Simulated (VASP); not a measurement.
# BaO (Fm-3m) in VASP: single point with LDA

Aim: the single point of BaO with LDA.

All numbers are computed with VASP 6.6.1; they aren't measurements. Logs are shortened: lines on timing, memory, paths and dates and some standing lists are left out, and cuts for length are marked.

## 1. The cell of the first run

Symmetry: Fm-3m, No. 225, cubic system. Conventional cell: a = 5.434 Å, b = 5.434 Å, c = 5.434 Å, α = 90.00°, β = 90.00°, γ = 90.00°. Ba (site symmetry m-3m) has 6 O at 2.72 Å within 3.6 Å. O (site symmetry m-3m) has 6 Ba at 2.72 Å within 3.6 Å.

## 2. Single point, LDA

Input file INCAR:

```
SYSTEM = BaO
  PREC = Accurate
  ENCUT = 1340
  EDIFF = 1E-6
  ISMEAR = 0
  SIGMA = 0.02
  LREAL = .FALSE.
  LASPH = .TRUE.
  NELM = 120
  ALGO = Normal
  ISIF = 2
  LWAVE = .FALSE.
  LCHARG = .FALSE.
  NBANDS = 15
  GGA_COMPAT = .FALSE.
```

Input file KPOINTS:

```
Automatic mesh
0
G
  10 10 10
  0 0 0
```

Input file POSCAR:

```
BaO
1.0
    0.0000000000      2.7169876986      2.7169876986
    2.7169876986      0.0000000000      2.7169876986
    2.7169876986      2.7169876986      0.0000000000
Ba O
1 1
Direct
    0.0000000000      0.0000000000      0.0000000000
    0.5000000000      0.5000000000      0.5000000000
```

Potentials or basis: VASP PAW LDA potentials, release 64 (Ba_sv, O_h).

Run with:

```bash
> cat potpaw_LDA.64/Ba_sv/POTCAR potpaw_LDA.64/O_h/POTCAR > POTCAR
> mpirun -np 1 vasp_std > vasp.out
```

OUTCAR:

```text
SYSTEM = BaO
   PREC = Accurate
   ENCUT = 1340
   EDIFF = 1E-6
   ISMEAR = 0
   LREAL = .FALSE.
   LASPH = .TRUE.
   NELM = 120
   ISIF = 2

 ion  position               nearest neighbor table
   1  0.000  0.000  0.000-   2 2.72   2 2.72   2 2.72   2 2.72   2 2.72   2 2.72
   2  0.500  0.500  0.500-   1 2.72   1 2.72   1 2.72   1 2.72   1 2.72   1 2.72

  LATTYP: Found a face centered cubic cell.
 ALAT       =     5.4339753972

  Lattice vectors:

 A1 = (   0.0000000000,   2.7169876986,   2.7169876986)
 A2 = (   2.7169876986,   0.0000000000,   2.7169876986)
 A3 = (   2.7169876986,   2.7169876986,   0.0000000000)

Analysis of symmetry for initial positions (statically):
=====================================================================
 Subroutine PRICEL returns:
 Original cell was already a primitive cell.

 Routine SETGRP: Setting up the symmetry group for a
 face centered cubic supercell.

 Subroutine GETGRP returns: Found 48 space group operations
 (whereof 48 operations were pure point group operations)
 out of a pool of 48 trial point group operations.

The static configuration has the point symmetry O_h .

Analysis of symmetry for dynamics (positions and initial velocities):
=====================================================================
 Subroutine PRICEL returns:
 Original cell was already a primitive cell.

 Routine SETGRP: Setting up the symmetry group for a
 face centered cubic supercell.

 Subroutine GETGRP returns: Found 48 space group operations
 (whereof 48 operations were pure point group operations)
 out of a pool of 48 trial point group operations.

The dynamic configuration has the point symmetry O_h .

 Subroutine INISYM returns: Found 48 space group operations
 (whereof 48 operations are pure point group operations),
 and found     1 'primitive' translations

----------------------------------------------------------------------------------------

                                     Primitive cell

  volume of cell :      40.1137

  direct lattice vectors                    reciprocal lattice vectors
     0.000000000  2.716987699  2.716987699    -0.184027333  0.184027333  0.184027333
     2.716987699  0.000000000  2.716987699     0.184027333 -0.184027333  0.184027333
     2.716987699  2.716987699  0.000000000     0.184027333  0.184027333 -0.184027333

  length of vectors
     3.842400852  3.842400852  3.842400852     0.318744691  0.318744691  0.318744691

  position of ions in fractional coordinates (direct lattice)
     0.000000000  0.000000000  0.000000000
     0.500000000  0.500000000  0.500000000

  ion indices of the primitive-cell ions
   primitive index   ion index
                 1           1
                 2           2

----------------------------------------------------------------------------------------

 KPOINTS: Automatic mesh

Automatic generation of k-mesh.
 Grid dimensions read from file:
 generate k-points for:   10   10   10

 Generating k-lattice:

  Cartesian coordinates                     Fractional coordinates (reciprocal lattice)
    -0.018402733  0.018402733  0.018402733     0.100000000  0.000000000  0.000000000
     0.018402733 -0.018402733  0.018402733     0.000000000  0.100000000  0.000000000
     0.018402733  0.018402733 -0.018402733     0.000000000  0.000000000  0.100000000

  Length of vectors
     0.031874469  0.031874469  0.031874469

  Shift w.r.t. Gamma in fractional coordinates (k-lattice)
     0.000000000  0.000000000  0.000000000

 Subroutine IBZKPT returns following result:
 ===========================================

 Found     47 irreducible k-points:

 Following reciprocal coordinates:
            Coordinates               Weight
  0.000000  0.000000  0.000000      1.000000
  0.100000  0.000000  0.000000      8.000000
  0.200000  0.000000  0.000000      8.000000
  0.300000  0.000000  0.000000      8.000000
  0.400000  0.000000  0.000000      8.000000
  0.500000  0.000000  0.000000      4.000000
[... 16 lines left out ...]
  0.300000  0.300000  0.000000      6.000000
  0.400000  0.300000  0.000000     24.000000
 [... further k-points ...]
   k-points           NKPTS =     47   k-points in BZ     NKDIM =     47   number of bands    NBANDS=     15
   number of dos      NEDOS =    301   number of ions     NIONS =      2
   total plane-waves  NPLWV = 110592
   dimension x,y,z NGX =    48 NGY =   48 NGZ =   48
   dimension x,y,z NGXF=    96 NGYF=   96 NGZF=   96
   ions per type =               1   1
   NGX,Y,Z   is equivalent  to a cutoff of  20.77, 20.77, 20.77 a.u.
   NGXF,Y,Z  is equivalent  to a cutoff of  41.54, 41.54, 41.54 a.u.
 SYSTEM =  BaO
   PREC   = accura    normal or accurate (medium, high low for compatibility)
   ISTART =      0    job   : 0-new  1-cont  2-samecut
   ICHARG =      2    charge: 1-file 2-atom 10-const
   ISPIN  =      1    spin polarized calculation?
   LNONCOLLINEAR =      F non collinear calculations
   LSORBIT =      F    spin-orbit coupling
   LASPH  =      T    aspherical Exc in radial PAW
   ENCUT  = 1340.0 eV  98.49 Ry    9.92 a.u.  11.47 11.47 11.47*2*pi/ulx,y,z
   NELM   =    120;   NELMIN=  2; NELMDL= -5     # of ELM steps
   EDIFF  = 0.1E-05   stopping-criterion for ELM
   LREAL  =      F    real-space projection
   EDIFFG = 0.1E-04   stopping-criterion for IOM
   NSW    =      0    number of steps for IOM
   IBRION =     -1    ionic relax: 0-MD 1-quasi-New 2-CG
   NFREE  =      0    steps in history (QN), initial steepest desc. (CG)
   ISIF   =      2    stress and relaxation
   ISYM   =      2    0-nonsym 1-usesym 2-fastsym
   POTIM  = 0.5000    time-step for ionic-motion
   TEBEG  =    0.0;   TEEND  =   0.0 temperature during run
   PSTRESS=    0.0 pullay stress
   NELECT =      16.0000    total number of electrons
   NUPDOWN=      -1.0000    fix difference up-down
   EMIN   =  10.00;   EMAX   =-10.00  energy-range for DOS
   EFERMI =   0.00;   METHOD = LEGACY
   ISMEAR =     0;   SIGMA  =   0.02  broadening in eV -4-tet -1-fermi 0-gaus
   EFERMI_NEDOS =   21; number of points for ismear=-14 and -15
   IALGO  =     38    algorithm
   IMIX   =      4    mixing-type and parameters
     AMIX     =   0.40;   BMIX     =  1.00
     AMIX_MAG =   1.60;   BMIX_MAG =  1.00
  volume/ion in A,a.u.               =      20.06       135.35
  Fermi-wavevector in a.u.,A,eV,Ry     =   1.205084  2.277278 19.758739  1.452226
  Thomas-Fermi vector in A             =   2.340790
   LORBIT       =      0    0 simple, 1 ext, 2 COOP (PROOUT), +10 PAW based schemes
   GGA     = CA    functional components
   LHFCALC =     F    Hartree Fock is set to
   AEXX    =    0.0000 exact exchange contribution
   IVDW    =     0    specifies the selected vdW correction
   LEPSILON=     F    determine dielectric tensor
   LRPA    =     F    only Hartree local field effects (RPA)
 non-spin polarized calculation
 Gauss-broadening in eV      SIGMA  =   0.02
  energy-cutoff  :     1340.00
  volume of cell :       40.11
 maximum number of plane-waves:      4504
 NGX is ok and might be reduce to    48

 number of electron      16.0000000 magnetization

 Free energy of the ion-electron system (eV)
  ---------------------------------------------------
  ext. energy  EPLUGINS =         0.00000000
  ---------------------------------------------------
  free energy    TOTEN  =       -13.11035493 eV

  energy without entropy =      -13.11035493  energy(sigma->0) =      -13.11035493

 E-fermi :   2.2880     XC(G=0): -10.3342

 val. band max:        2.1624261933   @ k =   0.5000   0.5000   0.0000
 cond. band min:       3.7618737733   @ k =   0.5000   0.5000   0.0000
 fundamental gap:      1.5994475800
 Fermi energy:         2.2879660017

 k-point     1 :       0.0000    0.0000    0.0000
  band No.  band energies     occupation
      1     -23.6280      2.00000
      2     -12.7140      2.00000
      3      -8.0144      2.00000
      4      -8.0144      2.00000
      5      -8.0144      2.00000
      6       1.6336      2.00000
      7       1.6336      2.00000
      8       1.6336      2.00000
      9       5.7237      0.00000
     10       6.7069      0.00000
     11       6.7069      0.00000
     12       6.7069      0.00000
     13       9.1717      0.00000
     14       9.1717      0.00000
     15      11.8502      0.00000

 k-point     2 :       0.1000    0.0000    0.0000
  band No.  band energies     occupation
      1     -23.5974      2.00000
      2     -12.8054      2.00000
      3      -8.0360      2.00000
      4      -8.0281      2.00000
      5      -8.0281      2.00000
      6       1.3866      2.00000
      7       1.4831      2.00000
      8       1.4831      2.00000
      9       6.1741      0.00000
     10       6.5975      0.00000
     11       6.9095      0.00000
     12       6.9095      0.00000
     13       9.4619      0.00000
     14       9.4619      0.00000
     15      12.5437      0.00000

 k-point     3 :       0.2000    0.0000    0.0000
  band No.  band energies     occupation
      1     -23.5157      2.00000
      2     -13.0443      2.00000
      3      -8.0895      2.00000
      4      -8.0633      2.00000
      5      -8.0633      2.00000
      6       0.8598      2.00000
      7       1.1259      2.00000
      8       1.1259      2.00000
      9       6.4320      0.00000
     10       7.3711      0.00000
     11       7.4831      0.00000
     12       7.4831      0.00000
     13      10.2207      0.00000
     14      10.2207      0.00000
     15      14.2259      0.00000

 k-point     4 :       0.3000    0.0000    0.0000
  band No.  band energies     occupation
      1     -23.4110      2.00000
      2     -13.3393      2.00000
      3      -8.1498      2.00000
      4      -8.1054      2.00000
      5      -8.1054      2.00000
      6       0.3339      2.00000
      7       0.7395      2.00000
      8       0.7395      2.00000
      9       6.5761      0.00000
     10       8.3048      0.00000
     11       8.3048      0.00000
     12       8.7658      0.00000
     13      11.2354      0.00000
     14      11.2354      0.00000
     15      15.9390      0.00000
[... 307 lines left out ...]
 k-point    22 :      -0.2000    0.2000    0.0000
  band No.  band energies     occupation
      1     -23.3775      2.00000
      2     -13.3164      2.00000
      3      -8.6011      2.00000
      4      -8.1072      2.00000
      5      -8.0635      2.00000
      6       0.2734      2.00000
      7       0.5449      2.00000
      8       1.5937      2.00000
      9       6.3864      0.00000
     10       7.9292      0.00000
     11       8.0862      0.00000
     12       9.2245      0.00000
     13      11.6099      0.00000
     14      11.8638      0.00000
     15      16.5471      0.00000

 k-point    23 :       0.3000    0.3000    0.0000
  band No.  band energies     occupation
      1     -23.3483      2.00000
      2     -13.1239      2.00000
      3      -8.6792      2.00000
      4      -8.4972      2.00000
      5      -8.4972      2.00000
      6       0.8239      2.00000
      7       1.7241      2.00000
      8       1.7241      2.00000
      9       4.4598      0.00000
     10       7.8675      0.00000
     11       9.9862      0.00000
     12       9.9862      0.00000
     13      10.3870      0.00000
     14      11.3838      0.00000
     15      17.5575      0.00000

 k-point    24 :       0.4000    0.3000    0.0000
  band No.  band energies     occupation
      1     -23.2826      2.00000
      2     -13.1556      2.00000
      3      -9.0484      2.00000
      4      -8.5680      2.00000
      5      -8.5640      2.00000
      6       1.1985      2.00000
      7       1.5897      2.00000
      8       1.6484      2.00000
      9       4.4301      0.00000
     10       8.3922      0.00000
     11      10.2078      0.00000
     12      10.5044      0.00000
     13      11.2411      0.00000
     14      12.0552      0.00000
     15      16.9667      0.00000

 [... further k-points ...]

------------------------ aborting loop because EDIFF is reached ----------------------------------------

  FORCE on cell =-STRESS in cart. coord.  units (eV):
  Direction    XX          YY          ZZ          XY          YZ          ZX
  --------------------------------------------------------------------------------------
  -------------------------------------------------------------------------------------
  Total        0.5511435      0.5511435      0.5511435      0.0000000     -0.0000000     -0.0000000
  in kB       22.0131546     22.0131546     22.0131546      0.0000000     -0.0000000     -0.0000000
  external PRESSURE =      22.0131546 kB  Pullay stress =       0.0000000 kB

 VOLUME and BASIS-vectors are now :
 -----------------------------------------------------------------------------
  energy-cutoff  :     1340.00
  volume of cell :       40.11
      direct lattice vectors                 reciprocal lattice vectors
     0.000000000  2.716987699  2.716987699    -0.184027333  0.184027333  0.184027333
     2.716987699  0.000000000  2.716987699     0.184027333 -0.184027333  0.184027333
     2.716987699  2.716987699  0.000000000     0.184027333  0.184027333 -0.184027333

 POSITION                                       TOTAL-FORCE (eV/Angst)
 -----------------------------------------------------------------------------------
      0.00000      0.00000      0.00000         0.000000      0.000000      0.000000
      2.71699      2.71699      2.71699        -0.000000     -0.000000     -0.000000
 -----------------------------------------------------------------------------------
    total drift:                               -0.000000     -0.000000     -0.000000

  FREE ENERGIE OF THE ION-ELECTRON SYSTEM (eV)
  ---------------------------------------------------
  free  energy   TOTEN  =       -13.1103549328 eV

  energy  without entropy=      -13.1103549328  energy(sigma->0) =      -13.11035493
```

It took 2 min on 1 thread of Intel Xeon Platinum 8259CL at 2.50GHz (Skylake/Cascade Lake), shared host; peak memory 0.35 GiB.

What came out:

| Property | Result |
| --- | --- |
| Free energy | -13.1104 eV |
| Pressure | 2.2 GPa |
| Band gap on the k mesh | 1.60 eV |

Levels at points of the mesh, in eV from the valence-band top:
```tsv
k point	band 4	band 5	band 6	band 7	band 8	band 9	band 10	band 11	band 12	band 13
(0.00, 0.00, 0.00)	-10.18	-10.18	-0.53	-0.53	-0.53	3.56	4.54	4.54	4.54	7.01
(0.50, 0.00, 0.00)	-10.31	-10.31	-2.33	-1.80	-1.80	4.86	7.28	7.28	8.25	10.97
(0.50, 0.50, 0.00)	-10.89	-10.89	-0.26	-0.26	0.00	1.60	6.16	9.16	9.50	10.15
```

Caveat: spin-orbit coupling is left out, which moves the levels of the heavy elements.
